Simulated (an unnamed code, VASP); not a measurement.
## Two plane-wave programs on C

```
CELL_PARAMETERS angstrom
2.12060 -4.36946 0.00000
2.12060 4.36946 0.00000
0.00000 0.00000 2.50471
ATOMIC_POSITIONS crystal
C 0.64817 0.98134 0.00000
C 0.35183 0.01866 0.00000
C 0.01866 0.35183 0.00000
C 0.98134 0.64817 0.00000
C 0.42033 0.28754 0.64737
C 0.59526 0.77367 0.50000
C 0.77367 0.59526 0.50000
C 0.22633 0.40474 0.50000
```

Alike in both runs: task single point; functional r2SCAN; k mesh 6 × 6 × 10; occupations gaussian, width 0.05 eV; no spin polarisation.

|  | VASP | unnamed code |
| --- | --- | --- |
| version | VASP 6.6.1 | unnamed code |
| potentials or method | VASP PAW PBE potentials, release 64 (C_h) | scalar-relativistic, plane waves, PAW |
| plane-wave cutoff (eV) | 910 | 500 |
| valence electrons in the cell | 32 | 32 |

```tsv
	VASP	unnamed code	unnamed code less VASP
gap on the k mesh at the Fermi level (eV)	0.10	0.11	+0.004
least direct gap on the mesh (eV)	0.98	0.98	-0.001
rms of the force components (eV/Å)	2.346	2.347	+0.0014
```

VASP's potentials were made for PBE, not for r2SCAN. Atom by atom the forces differ by 0.009 eV/Å (rms over components).

Noted on VASP's run: the cutoff is under 1.25 times that of the potentials, so the pressure is a little rough.

Time and hardware:

- unnamed code: 15 s of wall time on 2 threads of an Intel Xeon 6975P-C (Granite Rapids), started by `dft run input.yaml --threads 2 --pin off --max-ram 5120MiB --backend cpu --events-out ev --progress --plain --runs-dir out`.

Each time is that of a single run on a host shared with other jobs, which can slow it. A run may also have computed things that aren't shown. The unnamed code was a development build.
